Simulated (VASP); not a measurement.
# Co (P6_3/mmc) in VASP: single point with PBE

Aim: the single point of Co with PBE.

Everything below comes from runs of VASP 6.6.1. Logs are shortened: lines on timing, memory, paths and dates and some standing lists are left out, and cuts for length are marked.

**1. The cell of the first run**

Symmetry: P6_3/mmc, No. 194, hexagonal system. Conventional cell: a = 2.508 Å, b = 2.508 Å, c = 4.071 Å, α = 90.00°, β = 90.00°, γ = 120.00°. Within 3.3 Å of Co (site symmetry -6m2) lie 12 Co at 2.50 to 2.51 Å.

**2. Single point, PBE, non-collinear spin, typed start**

Input file INCAR:

```
PREC = Accurate
ENCUT = 600
EDIFF = 1E-6
ISMEAR = 0
SIGMA = 0.1
LREAL = F
LASPH = T
NELM = 200
ALGO = Normal
ISIF = 2
LWAVE = F
LCHARG = F
LNONCOLLINEAR = T
MAGMOM = 1.783 0 0.246 -1.783 0 0.246
LORBIT = 11
LMAXMIX = 4
GGA = PE
NBANDS = 30
GGA_COMPAT = F
```

Input file KPOINTS:

```
regular mesh
0
Gamma
  4 4 2
```

Input file POSCAR:

```
Co
1.0
    2.5079373818      0.0000000000      0.0000000000
   -1.2539686909      2.1719374835      0.0000000000
    0.0000000000      0.0000000000      4.0705214227
Co
2
Direct
    0.3333333330      0.6666666670      0.2500000000
    0.6666666670      0.3333333330      0.7500000000
```

Potentials or basis: VASP PAW PBE potentials, release 64 (Co).

Command:

```
cat potpaw_PBE.64/Co/POTCAR > POTCAR
mpirun -np 1 vasp_ncl > vasp.out
```

OUTCAR:

```text
PREC = Accurate
   ENCUT = 600
   EDIFF = 1E-6
   ISMEAR = 0
   LREAL = F
   LASPH = T
   NELM = 200
   ISIF = 2
   LNONCOLLINEAR = T
   LORBIT = 11
   GGA = PE

 ion  position               nearest neighbor table
   1  0.333  0.667  0.250-   2 2.50   2 2.50   2 2.50   2 2.50   2 2.50   2 2.50
   2  0.667  0.333  0.750-   1 2.50   1 2.50   1 2.50   1 2.50   1 2.50   1 2.50

  LATTYP: Found a hexagonal cell.
 ALAT       =     2.5079373818
 C/A-ratio  =     1.6230554448

  Lattice vectors:

 A1 = (   2.5079373818,   0.0000000000,   0.0000000000)
 A2 = (  -1.2539686909,   2.1719374835,   0.0000000000)
 A3 = (   0.0000000000,   0.0000000000,   4.0705214227)

Analysis of symmetry for initial positions (statically):
=====================================================================
 Subroutine PRICEL returns:
 Original cell was already a primitive cell.

 Routine SETGRP: Setting up the symmetry group for a
 hexagonal supercell.

 Subroutine GETGRP returns: Found 24 space group operations
 (whereof 12 operations were pure point group operations)
 out of a pool of 24 trial point group operations.

The static configuration has the point symmetry D_3d.
 The point group associated with its full space group is D_6h.

Analysis of symmetry for dynamics (positions and initial velocities):
=====================================================================
 Subroutine PRICEL returns:
 Original cell was already a primitive cell.

 Routine SETGRP: Setting up the symmetry group for a
 hexagonal supercell.

 Subroutine GETGRP returns: Found 24 space group operations
 (whereof 12 operations were pure point group operations)
 out of a pool of 24 trial point group operations.

The dynamic configuration has the point symmetry D_3d.
 The point group associated with its full space group is D_6h.

Analysis of structural, dynamic, and magnetic symmetry:
=====================================================================
 Subroutine PRICEL returns:
 Original cell was already a primitive cell.

 Routine SETGRP: Setting up the symmetry group for a
 hexagonal supercell.

 Subroutine GETGRP returns: Found  2 space group operations
 (whereof  1 operations were pure point group operations)
 out of a pool of 24 trial point group operations.

The overall configuration has the point symmetry C_1 .
 The point group associated with its full space group is C_2 .

 Subroutine INISYM returns: Found  2 space group operations
 (whereof  1 operations are pure point group operations),
 and found     1 'primitive' translations

----------------------------------------------------------------------------------------

                                     Primitive cell

  volume of cell :      22.1725

  direct lattice vectors                    reciprocal lattice vectors
     2.507937382  0.000000000  0.000000000     0.398734038  0.230209204  0.000000000
    -1.253968691  2.171937483  0.000000000     0.000000000  0.460418409  0.000000000
     0.000000000  0.000000000  4.070521423     0.000000000  0.000000000  0.245668772

  length of vectors
     2.507937382  2.507937382  4.070521423     0.460418409  0.460418409  0.245668772

  position of ions in fractional coordinates (direct lattice)
     0.333333333  0.666666667  0.250000000
     0.666666667  0.333333333  0.750000000

  ion indices of the primitive-cell ions
   primitive index   ion index
                 1           1
                 2           2

----------------------------------------------------------------------------------------

 KPOINTS: regular mesh

Automatic generation of k-mesh.
 Grid dimensions read from file:
 generate k-points for:    4    4    2

 Generating k-lattice:

  Cartesian coordinates                     Fractional coordinates (reciprocal lattice)
     0.099683510  0.057552301  0.000000000     0.250000000  0.000000000  0.000000000
     0.000000000  0.115104602  0.000000000     0.000000000  0.250000000  0.000000000
     0.000000000  0.000000000  0.122834386     0.000000000  0.000000000  0.500000000

  Length of vectors
     0.115104602  0.115104602  0.122834386

  Shift w.r.t. Gamma in fractional coordinates (k-lattice)
     0.000000000  0.000000000  0.000000000

 Subroutine IBZKPT returns following result:
 ===========================================

 Found     20 irreducible k-points:

 Following reciprocal coordinates:
            Coordinates               Weight
  0.000000  0.000000  0.000000      1.000000
  0.250000  0.000000  0.000000      2.000000
  0.000000  0.250000  0.000000      2.000000
 -0.250000  0.250000  0.000000      2.000000
  0.500000  0.000000  0.000000      1.000000
  0.000000  0.500000  0.000000      1.000000
[... 12 lines left out ...]
 -0.250000  0.500000  0.500000      2.000000
  0.500000  0.250000  0.500000      2.000000
   k-points           NKPTS =     20   k-points in BZ     NKDIM =     20   number of bands    NBANDS=     30
   number of dos      NEDOS =    301   number of ions     NIONS =      2
   total plane-waves  NPLWV =  14400
   dimension x,y,z NGX =    20 NGY =   20 NGZ =   36
   dimension x,y,z NGXF=    40 NGYF=   40 NGZF=   72
   ions per type =               2
   NGX,Y,Z   is equivalent  to a cutoff of  13.26, 13.26, 14.70 a.u.
   NGXF,Y,Z  is equivalent  to a cutoff of  26.52, 26.52, 29.41 a.u.
 SYSTEM =  unknown system
   PREC   = accura    normal or accurate (medium, high low for compatibility)
   ISTART =      0    job   : 0-new  1-cont  2-samecut
   ICHARG =      2    charge: 1-file 2-atom 10-const
   ISPIN  =      1    spin polarized calculation?
   LNONCOLLINEAR =      T non collinear calculations
   LSORBIT =      F    spin-orbit coupling
   LASPH  =      T    aspherical Exc in radial PAW
   ENCUT  =  600.0 eV  44.10 Ry    6.64 a.u.   5.01  5.01  8.13*2*pi/ulx,y,z
   NELM   =    200;   NELMIN=  2; NELMDL= -5     # of ELM steps
   EDIFF  = 0.1E-05   stopping-criterion for ELM
   LREAL  =      F    real-space projection
   EDIFFG = 0.1E-04   stopping-criterion for IOM
   NSW    =      0    number of steps for IOM
   IBRION =     -1    ionic relax: 0-MD 1-quasi-New 2-CG
   NFREE  =      0    steps in history (QN), initial steepest desc. (CG)
   ISIF   =      2    stress and relaxation
   ISYM   =      2    0-nonsym 1-usesym 2-fastsym
   POTIM  = 0.5000    time-step for ionic-motion
   TEBEG  =    0.0;   TEEND  =   0.0 temperature during run
   PSTRESS=    0.0 pullay stress
   NELECT =      18.0000    total number of electrons
   NUPDOWN=      -1.0000    fix difference up-down
   EMIN   =  10.00;   EMAX   =-10.00  energy-range for DOS
   EFERMI =   0.00;   METHOD = LEGACY
   ISMEAR =     0;   SIGMA  =   0.10  broadening in eV -4-tet -1-fermi 0-gaus
   EFERMI_NEDOS =   21; number of points for ismear=-14 and -15
   IALGO  =     38    algorithm
   IMIX   =      4    mixing-type and parameters
     AMIX     =   0.40;   BMIX     =  1.00
     AMIX_MAG =   1.60;   BMIX_MAG =  1.00
  volume/ion in A,a.u.               =      11.09        74.81
  Fermi-wavevector in a.u.,A,eV,Ry     =   1.527194  2.885979 31.733176  2.332323
  Thomas-Fermi vector in A             =   2.635124
   LORBIT       =     11    0 simple, 1 ext, 2 COOP (PROOUT), +10 PAW based schemes
   GGA     = PE    functional components
   LHFCALC =     F    Hartree Fock is set to
   AEXX    =    0.0000 exact exchange contribution
   IVDW    =     0    specifies the selected vdW correction
   LEPSILON=     F    determine dielectric tensor
   LRPA    =     F    only Hartree local field effects (RPA)
 Gauss-broadening in eV      SIGMA  =   0.10
  energy-cutoff  :      600.00
  volume of cell :       22.17
 maximum number of plane-waves:      1498
   NGX =  9   NGY =  9   NGZ = 17

 number of electron      17.9999999 magnetization       0.0000000      0.0000000      0.0272340

 number of electron      17.9999999 magnetization      -0.0000000     -0.0000000      0.0030013

 number of electron      17.9999999 magnetization      -0.0000000      0.0000000      0.0010235

 number of electron      17.9999999 magnetization      -0.0000000     -0.0000000     -0.0004504

 Free energy of the ion-electron system (eV)
  ---------------------------------------------------
  ext. energy  EPLUGINS =         0.00000000
  ---------------------------------------------------
  free energy    TOTEN  =       -13.70761321 eV

  energy without entropy =      -13.68344004  energy(sigma->0) =      -13.69552662

 E-fermi :   9.9747     XC(G=0): -13.2914

 val. band max:        9.9350469887   @ k =   0.0000   0.0000   0.0000
 cond. band min:       9.9909585850   @ k =  -0.2500   0.5000   0.0000
 fundamental gap:      0.0559115963
 Fermi energy:         9.9746729618

 k-point     1 :       0.0000    0.0000    0.0000
  band No.  band energies     occupation
      1       1.1573      1.00000
      2       1.1575      1.00000
      3       5.3606      1.00000
      4       5.3607      1.00000
      5       8.0845      1.00000
      6       8.0846      1.00000
[... 649 lines left out ...]
     29      21.4656      0.00000
     30      21.4657      0.00000

------------------------ aborting loop because EDIFF is reached ----------------------------------------

  FORCE on cell =-STRESS in cart. coord.  units (eV):
  Direction    XX          YY          ZZ          XY          YZ          ZX
  --------------------------------------------------------------------------------------
  -------------------------------------------------------------------------------------
  Total       -2.7779489     -2.7779576     -1.6731890     -0.0000233      0.0000000      0.0000000
  in kB     -200.7339291   -200.7345533   -120.9042406     -0.0016857      0.0000000      0.0000000
  external PRESSURE =    -174.1242410 kB  Pullay stress =       0.0000000 kB

 VOLUME and BASIS-vectors are now :
 -----------------------------------------------------------------------------
  energy-cutoff  :      600.00
  volume of cell :       22.17
      direct lattice vectors                 reciprocal lattice vectors
     2.507937382  0.000000000  0.000000000     0.398734038  0.230209204  0.000000000
    -1.253968691  2.171937483  0.000000000     0.000000000  0.460418409  0.000000000
     0.000000000  0.000000000  4.070521423     0.000000000  0.000000000  0.245668772

 POSITION                                       TOTAL-FORCE (eV/Angst)
 -----------------------------------------------------------------------------------
     -0.00000      1.44796      1.01763         0.000005     -0.000002      0.000000
      1.25397      0.72398      3.05289        -0.000005      0.000002      0.000000
 -----------------------------------------------------------------------------------
    total drift:                               -0.000000      0.000000      0.000000

  FREE ENERGIE OF THE ION-ELECTRON SYSTEM (eV)
  ---------------------------------------------------
  free  energy   TOTEN  =       -13.7076132081 eV

  energy  without entropy=      -13.6834400377  energy(sigma->0) =      -13.69552662

 total charge

# of ion       s       p       d       tot
------------------------------------------
    1        0.469   0.489   7.274   8.232
    2        0.469   0.489   7.274   8.232
--------------------------------------------------
tot          0.938   0.978  14.548  16.465

 magnetization (x)

# of ion       s       p       d       tot
------------------------------------------
    1        0.000   0.000  -0.000  -0.000
    2       -0.000  -0.000   0.000   0.000
--------------------------------------------------
tot          0.000   0.000   0.000   0.000

 magnetization (y)

# of ion       s       p       d       tot
------------------------------------------
    1        0.000   0.000  -0.000  -0.000
    2       -0.000  -0.000   0.000   0.000
--------------------------------------------------
tot          0.000   0.000   0.000   0.000

 magnetization (z)

# of ion       s       p       d       tot
------------------------------------------
    1       -0.000  -0.000  -0.000  -0.000
    2       -0.000  -0.000  -0.000  -0.000
--------------------------------------------------
tot         -0.000  -0.000  -0.001  -0.001
```

It took 2.4 min on 1 thread of Intel Xeon 8481C, shared host; peak memory 0.22 GiB.

What came out:

| Item | Value |
| --- | --- |
| Free energy | -13.7076 eV |
| Pressure | -17.4 GPa |
| Band gap on the k mesh | zero (bands 18 and 19 overlap by 0.91 eV) |
| Net moment | 0.00 μB per cell |
| Valence electrons inside the program's atomic spheres | Co 8.23 |

Levels at points of the mesh, in eV from the Fermi level:
```
           k point  band 12  band 13  band 14  band 15  band 16  band 17  band 18  band 19  band 20  band 21
(0.00, 0.00, 0.00)    -1.50    -1.50    -1.50    -1.14    -1.14    -1.14    -1.14    -0.18    -0.18    -0.04
(0.50, 0.00, 0.00)    -1.84    -1.49    -1.49     0.11     0.11     0.18     0.18     0.26     0.26     1.72
(0.00, 0.50, 0.00)    -1.84    -1.49    -1.49     0.11     0.11     0.18     0.18     0.26     0.26     1.72
(0.50, 0.50, 0.00)    -1.84    -1.49    -1.49     0.11     0.11     0.18     0.18     0.26     0.26     1.72
(0.00, 0.00, 0.50)    -1.89    -1.89    -1.89    -1.89    -1.89    -0.35    -0.35    -0.35    -0.35    -0.35
(0.50, 0.00, 0.50)    -1.02    -0.44    -0.44    -0.44    -0.44     0.20     0.20     0.20     0.20     1.72
(0.00, 0.50, 0.50)    -1.02    -0.44    -0.44    -0.44    -0.44     0.20     0.20     0.20     0.20     1.72
(0.50, 0.50, 0.50)    -1.02    -0.44    -0.44    -0.44    -0.44     0.20     0.20     0.20     0.20     1.72
```

Moments on the atoms (μB; x, y, z):
```
Co  0.00 0.00 0.00
Co  0.00 0.00 0.00
```

Caveat: the k points lie up to 0.77 Å⁻¹ apart, too coarse for converged energies and pressures of a metal.

The gap in the log of VASP goes by the Fermi energy; the results here count the filled bands.